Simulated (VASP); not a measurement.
# Lu (Fd-3m) in VASP: single point with PBEsol

Aim: the single point of Lu with PBEsol.

All numbers are computed with VASP 6.6.1; they aren't measurements. Logs are shortened: lines on timing, memory, paths and dates and some standing lists are left out, and cuts for length are marked.

## Step 1: The cell of the first run

The structure is cubic, space group Fd-3m (No. 227). The conventional cell has a = 7.211 Å, b = 7.211 Å, c = 7.211 Å, α = 90.00°, β = 90.00°, γ = 90.00°. Lu (site symmetry -43m) has 4 Lu at 3.12 Å within 4.1 Å.

This isn't the form of Lu at room conditions, which is hcp.

## Step 2: Single point, PBEsol

File INCAR:

```
PREC = Accurate
ENCUT = 600
EDIFF = 1E-6
ISMEAR = -1
SIGMA = 0.13605693000000002
LREAL = F
LASPH = T
NELM = 120
ALGO = Normal
ISIF = 2
LWAVE = F
LCHARG = F
GGA = PS
NBANDS = 32
GGA_COMPAT = F
```

File KPOINTS:

```
Automatic mesh
0
Gamma
  8 8 8
```

File POSCAR:

```
Lu
1.0
    0.0000000000      3.6056495656      3.6056495656
    3.6056495656      0.0000000000      3.6056495656
    3.6056495656      3.6056495656      0.0000000000
Lu
2
Direct
    0.0000000000      0.0000000000      0.0000000000
    0.2500000000      0.2500000000      0.2500000000
```

Potentials or basis: VASP PAW PBE potentials, release 64 (Lu).

Run with:

```console
cat potpaw_PBE.64/Lu/POTCAR > POTCAR
mpirun -np 1 vasp_std > vasp.out
```

OUTCAR:

```text
PREC = Accurate
   ENCUT = 600
   EDIFF = 1E-6
   ISMEAR = -1
   LREAL = F
   LASPH = T
   NELM = 120
   ISIF = 2
   GGA = PS

 ion  position               nearest neighbor table
   1  0.000  0.000  0.000-   2 3.12   2 3.12   2 3.12   2 3.12
   2  0.250  0.250  0.250-   1 3.12   1 3.12   1 3.12   1 3.12

  LATTYP: Found a face centered cubic cell.
 ALAT       =     7.2112991312

  Lattice vectors:

 A1 = (   0.0000000000,   3.6056495656,   3.6056495656)
 A2 = (   3.6056495656,   0.0000000000,   3.6056495656)
 A3 = (   3.6056495656,   3.6056495656,   0.0000000000)

Analysis of symmetry for initial positions (statically):
=====================================================================
 Subroutine PRICEL returns:
 Original cell was already a primitive cell.

 Routine SETGRP: Setting up the symmetry group for a
 face centered cubic supercell.

 Subroutine GETGRP returns: Found 48 space group operations
 (whereof 24 operations were pure point group operations)
 out of a pool of 48 trial point group operations.

The static configuration has the point symmetry T_d .
 The point group associated with its full space group is O_h .

Analysis of symmetry for dynamics (positions and initial velocities):
=====================================================================
 Subroutine PRICEL returns:
 Original cell was already a primitive cell.

 Routine SETGRP: Setting up the symmetry group for a
 face centered cubic supercell.

 Subroutine GETGRP returns: Found 48 space group operations
 (whereof 24 operations were pure point group operations)
 out of a pool of 48 trial point group operations.

The dynamic configuration has the point symmetry T_d .
 The point group associated with its full space group is O_h .

 Subroutine INISYM returns: Found 48 space group operations
 (whereof 24 operations are pure point group operations),
 and found     1 'primitive' translations

----------------------------------------------------------------------------------------

                                     Primitive cell

  volume of cell :      93.7520

  direct lattice vectors                    reciprocal lattice vectors
     0.000000000  3.605649566  3.605649566    -0.138671269  0.138671269  0.138671269
     3.605649566  0.000000000  3.605649566     0.138671269 -0.138671269  0.138671269
     3.605649566  3.605649566  0.000000000     0.138671269  0.138671269 -0.138671269

  length of vectors
     5.099158517  5.099158517  5.099158517     0.240185683  0.240185683  0.240185683

  position of ions in fractional coordinates (direct lattice)
     0.000000000  0.000000000  0.000000000
     0.250000000  0.250000000  0.250000000

  ion indices of the primitive-cell ions
   primitive index   ion index
                 1           1
                 2           2

----------------------------------------------------------------------------------------

 KPOINTS: Automatic mesh

Automatic generation of k-mesh.
 Grid dimensions read from file:
 generate k-points for:    8    8    8

 Generating k-lattice:

  Cartesian coordinates                     Fractional coordinates (reciprocal lattice)
    -0.017333909  0.017333909  0.017333909     0.125000000  0.000000000  0.000000000
     0.017333909 -0.017333909  0.017333909     0.000000000  0.125000000  0.000000000
     0.017333909  0.017333909 -0.017333909     0.000000000  0.000000000  0.125000000

  Length of vectors
     0.030023210  0.030023210  0.030023210

  Shift w.r.t. Gamma in fractional coordinates (k-lattice)
     0.000000000  0.000000000  0.000000000

 Subroutine IBZKPT returns following result:
 ===========================================

 Found     29 irreducible k-points:

 Following reciprocal coordinates:
            Coordinates               Weight
  0.000000  0.000000  0.000000      1.000000
  0.125000  0.000000  0.000000      8.000000
  0.250000  0.000000  0.000000      8.000000
  0.375000  0.000000  0.000000      8.000000
  0.500000  0.000000  0.000000      4.000000
  0.125000  0.125000  0.000000      6.000000
[... 16 lines left out ...]
  0.500000  0.250000  0.125000     48.000000
 -0.375000  0.250000  0.125000     24.000000
 [... further k-points ...]
   k-points           NKPTS =     29   k-points in BZ     NKDIM =     29   number of bands    NBANDS=     32
   number of dos      NEDOS =    301   number of ions     NIONS =      2
   total plane-waves  NPLWV =  74088
   dimension x,y,z NGX =    42 NGY =   42 NGZ =   42
   dimension x,y,z NGXF=    84 NGYF=   84 NGZF=   84
   ions per type =               2
   NGX,Y,Z   is equivalent  to a cutoff of  13.69, 13.69, 13.69 a.u.
   NGXF,Y,Z  is equivalent  to a cutoff of  27.39, 27.39, 27.39 a.u.
 SYSTEM =  unknown system
   PREC   = accura    normal or accurate (medium, high low for compatibility)
   ISTART =      0    job   : 0-new  1-cont  2-samecut
   ICHARG =      2    charge: 1-file 2-atom 10-const
   ISPIN  =      1    spin polarized calculation?
   LNONCOLLINEAR =      F non collinear calculations
   LSORBIT =      F    spin-orbit coupling
   LASPH  =      T    aspherical Exc in radial PAW
   ENCUT  =  600.0 eV  44.10 Ry    6.64 a.u.  10.18 10.18 10.18*2*pi/ulx,y,z
   NELM   =    120;   NELMIN=  2; NELMDL= -5     # of ELM steps
   EDIFF  = 0.1E-05   stopping-criterion for ELM
   LREAL  =      F    real-space projection
   EDIFFG = 0.1E-04   stopping-criterion for IOM
   NSW    =      0    number of steps for IOM
   IBRION =     -1    ionic relax: 0-MD 1-quasi-New 2-CG
   NFREE  =      0    steps in history (QN), initial steepest desc. (CG)
   ISIF   =      2    stress and relaxation
   ISYM   =      2    0-nonsym 1-usesym 2-fastsym
   POTIM  = 0.5000    time-step for ionic-motion
   TEBEG  =    0.0;   TEEND  =   0.0 temperature during run
   PSTRESS=    0.0 pullay stress
   NELECT =      50.0000    total number of electrons
   NUPDOWN=      -1.0000    fix difference up-down
   EMIN   =  10.00;   EMAX   =-10.00  energy-range for DOS
   EFERMI =   0.00;   METHOD = LEGACY
   ISMEAR =    -1;   SIGMA  =   0.14  broadening in eV -4-tet -1-fermi 0-gaus
   EFERMI_NEDOS =   21; number of points for ismear=-14 and -15
   IALGO  =     38    algorithm
   IMIX   =      4    mixing-type and parameters
     AMIX     =   0.40;   BMIX     =  1.00
     AMIX_MAG =   1.60;   BMIX_MAG =  1.00
  volume/ion in A,a.u.               =      46.88       316.33
  Fermi-wavevector in a.u.,A,eV,Ry     =   1.327612  2.508824 23.981014  1.762555
  Thomas-Fermi vector in A             =   2.456912
   LORBIT       =      0    0 simple, 1 ext, 2 COOP (PROOUT), +10 PAW based schemes
   GGA     = PS    functional components
   LHFCALC =     F    Hartree Fock is set to
   AEXX    =    0.0000 exact exchange contribution
   IVDW    =     0    specifies the selected vdW correction
   LEPSILON=     F    determine dielectric tensor
   LRPA    =     F    only Hartree local field effects (RPA)
 non-spin polarized calculation
  energy-cutoff  :      600.00
  volume of cell :       93.75
 maximum number of plane-waves:      3156
 NGX is ok and might be reduce to    42

 number of electron      50.0000009 magnetization

 Free energy of the ion-electron system (eV)
  ---------------------------------------------------
  ext. energy  EPLUGINS =         0.00000000
  ---------------------------------------------------
  free energy    TOTEN  =        -5.81500477 eV

  energy without entropy =       -5.53819329  energy(sigma->0) =       -5.67659903

 E-fermi :   0.0617     XC(G=0):  -8.4898

 val. band max:        0.0501741802   @ k =  -0.3750   0.2500   0.0000
 cond. band min:       0.0988725622   @ k =  -0.2500   0.1250   0.0000
 fundamental gap:      0.0486983819
 Fermi energy:         0.0617485481

 k-point     1 :       0.0000    0.0000    0.0000
  band No.  band energies     occupation
      1     -57.0171      2.00000
      2     -56.9447      2.00000
      3     -27.7886      2.00000
      4     -27.7886      2.00000
      5     -27.7886      2.00000
      6     -27.4508      2.00000
[... 24 lines left out ...]
     31       2.0311      0.00000
     32       5.2552      0.00000

 k-point     2 :       0.1250    0.0000    0.0000
  band No.  band energies     occupation
      1     -57.0151      2.00000
      2     -56.9468      2.00000
      3     -27.7940      2.00000
      4     -27.7940      2.00000
      5     -27.7869      2.00000
      6     -27.4535      2.00000
[... 24 lines left out ...]
     31       2.0264      0.00000
     32       5.2030      0.00000

 k-point     3 :       0.2500    0.0000    0.0000
  band No.  band energies     occupation
      1     -57.0095      2.00000
      2     -56.9523      2.00000
      3     -27.8065      2.00000
      4     -27.8065      2.00000
      5     -27.7828      2.00000
      6     -27.4600      2.00000
[... 24 lines left out ...]
     31       2.1433      0.00000
     32       5.0051      0.00000

 k-point     4 :       0.3750    0.0000    0.0000
  band No.  band energies     occupation
      1     -57.0027      2.00000
      2     -56.9592      2.00000
      3     -27.8181      2.00000
      4     -27.8181      2.00000
      5     -27.7787      2.00000
      6     -27.4664      2.00000
[... 24 lines left out ...]
     31       2.5215      0.00000
     32       4.5738      0.00000

 k-point     5 :       0.5000    0.0000    0.0000
  band No.  band energies     occupation
      1     -56.9991      2.00000
      2     -56.9629      2.00000
      3     -27.8228      2.00000
      4     -27.8228      2.00000
      5     -27.7771      2.00000
      6     -27.4691      2.00000
[... 584 lines left out ...]
     31       2.5721      0.00000
     32       2.5721      0.00000

 k-point    22 :       0.3750    0.2500    0.1250
  band No.  band energies     occupation
      1     -57.0046      2.00000
      2     -56.9573      2.00000
      3     -27.8338      2.00000
      4     -27.8208      2.00000
      5     -27.7449      2.00000
      6     -27.4992      2.00000
[... 24 lines left out ...]
     31       2.2841      0.00000
     32       4.1979      0.00000

 k-point    23 :       0.5000    0.2500    0.1250
  band No.  band energies     occupation
      1     -56.9977      2.00000
      2     -56.9642      2.00000
      3     -27.8487      2.00000
      4     -27.8311      2.00000
      5     -27.7242      2.00000
      6     -27.5210      2.00000
[... 24 lines left out ...]
     31       2.7279      0.00000
     32       3.7141      0.00000

 k-point    24 :      -0.3750    0.2500    0.1250
  band No.  band energies     occupation
      1     -56.9938      2.00000
      2     -56.9682      2.00000
      3     -27.8539      2.00000
      4     -27.8359      2.00000
      5     -27.7144      2.00000
      6     -27.5312      2.00000
[... 24 lines left out ...]
     31       2.7184      0.00000
     32       3.9310      0.00000

 [... further k-points ...]

------------------------ aborting loop because EDIFF is reached ----------------------------------------

  FORCE on cell =-STRESS in cart. coord.  units (eV):
  Direction    XX          YY          ZZ          XY          YZ          ZX
  --------------------------------------------------------------------------------------
  -------------------------------------------------------------------------------------
  Total        0.0026480      0.0026480      0.0026480      0.0000000      0.0000000      0.0000000
  in kB        0.0452536      0.0452536      0.0452536      0.0000000      0.0000000      0.0000000
  external PRESSURE =       0.0452536 kB  Pullay stress =       0.0000000 kB

 VOLUME and BASIS-vectors are now :
 -----------------------------------------------------------------------------
  energy-cutoff  :      600.00
  volume of cell :       93.75
      direct lattice vectors                 reciprocal lattice vectors
     0.000000000  3.605649566  3.605649566    -0.138671269  0.138671269  0.138671269
     3.605649566  0.000000000  3.605649566     0.138671269 -0.138671269  0.138671269
     3.605649566  3.605649566  0.000000000     0.138671269  0.138671269 -0.138671269

 POSITION                                       TOTAL-FORCE (eV/Angst)
 -----------------------------------------------------------------------------------
      0.00000      0.00000      0.00000         0.000000     -0.000000      0.000000
      1.80282      1.80282      1.80282        -0.000000      0.000000     -0.000000
 -----------------------------------------------------------------------------------
    total drift:                               -0.000000     -0.000000     -0.000000

  FREE ENERGIE OF THE ION-ELECTRON SYSTEM (eV)
  ---------------------------------------------------
  free  energy   TOTEN  =        -5.8150047713 eV

  energy  without entropy=       -5.5381932852  energy(sigma->0) =       -5.67659903
```

It took 3.1 min on 1 thread of Intel Xeon (Emerald Rapids), shared host; peak memory 0.3 GiB.

Results:

```
Free energy            : -5.8150 eV
Pressure               : 0.0 GPa
Band gap on the k mesh : zero (bands 25 and 26 overlap by 1.17 eV)
```

Caveat: the PAW data sets were made with another functional, which shifts forces and pressure a little; spin-orbit coupling is left out, which moves the levels of the heavy elements.

The gap in the log of VASP goes by the Fermi energy; the results here count the filled bands.